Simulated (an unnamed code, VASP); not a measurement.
Two plane-wave programs on Na3Cl

Contents of INCAR:

```
SYSTEM = Na3Cl
PREC = Accurate ; ENCUT = 520
EDIFF = 1E-6 ; ISMEAR = -1
SIGMA = 0.05 ; LREAL = .FALSE.
LASPH = .TRUE. ; NELM = 100
ALGO = Normal ; ISIF = 2
LWAVE = .FALSE. ; LCHARG = .TRUE.
GGA = PS ; LELF = .TRUE.
LVHAR = .TRUE. ; NBANDS = 22
```

KPOINTS

```
Automatic mesh
0
G
  8 8 3
  0 0 0
```

Contents of POSCAR:

```
Na3Cl
1.0
    3.4152450257      0.0000000000      0.0000000000
    0.0000000000      3.4152450257      0.0000000000
    0.0000000000      0.0000000000      9.2932993532
Cl Na
1 3
Direct
    0.0000000000      0.0000000000      0.0000000000
    0.5000000000      0.5000000000      0.1743329800
    0.5000000000      0.5000000000      0.8256670200
    0.0000000000      0.0000000000      0.5000000000
```

Contents of input.yaml:

```yaml
crystal:
  lattice:
    - [3.4152450257, 0.0, 0.0]
    - [0.0, 3.4152450257, 0.0]
    - [0.0, 0.0, 9.2932993532]
  atoms:
    - { symbol: Cl, position: [0.0, 0.0, 0.0] }
    - { symbol: Na, position: [0.5, 0.5, 0.17433298] }
    - { symbol: Na, position: [0.5, 0.5, 0.82566702] }
    - { symbol: Na, position: [0.0, 0.0, 0.5] }
hamiltonian:
  xc: pbesol
  pseudopotentials: { kind: paw }
kpoints:
  mp_grid: { grid: [8, 8, 3] }
scf:
  occupations: { method: fermi_dirac, width: 0.05 }
output:
  forces: true
  stress: true
  eigenvalues: true
  write_density: true
  write_potential: true
  elf: true
  volumetric_format: npy
```

Alike in both runs: task single point; functional PBEsol; k mesh 8 × 8 × 3; occupations fermi-dirac, width 0.05 eV; no spin polarisation.

|  | VASP | unnamed code |
| --- | --- | --- |
| version | VASP 6.6.1 | unnamed code |
| potentials or method | VASP PAW PBE potentials, release 64 (Cl, Na_pv) | unnamed-code PAW |
| plane-wave cutoff (eV) | 520 | 420 |
| valence electrons in the cell | 28 | 34 |

```tsv
	VASP	unnamed code	unnamed code less VASP
gap on the k mesh at the Fermi level (eV)	none	none	-
pressure (GPa)	1.1	1.1	0.00
traceless stress, the component that is largest in VASP (GPa)	-0.11	-0.09	+0.011
rms of the force components (eV/Å)	0.066	0.064	-0.0020
```

VASP's potentials were made for PBE, not for PBEsol. Atom by atom the forces differ by 0.002 eV/Å (rms over components). A gap of «none» marks a metal or a gap that the smearing closes. VASP's potentials hold 28 valence electrons a cell and the unnamed code's 34, so a difference there can come from the potentials and not from the codes.

Time and hardware:

- unnamed code: 2.4 s of wall time on 2 threads of an Intel Xeon Platinum 8375C (Ice Lake), started by `dft run input.yaml --threads 2 --pin off --max-ram 5632MiB --backend cpu --events-out ev --progress --plain --runs-dir out`.

Each time is that of a single run on a host shared with other jobs, which can slow it. A run may also have computed things that aren't shown. The unnamed code was a development build.
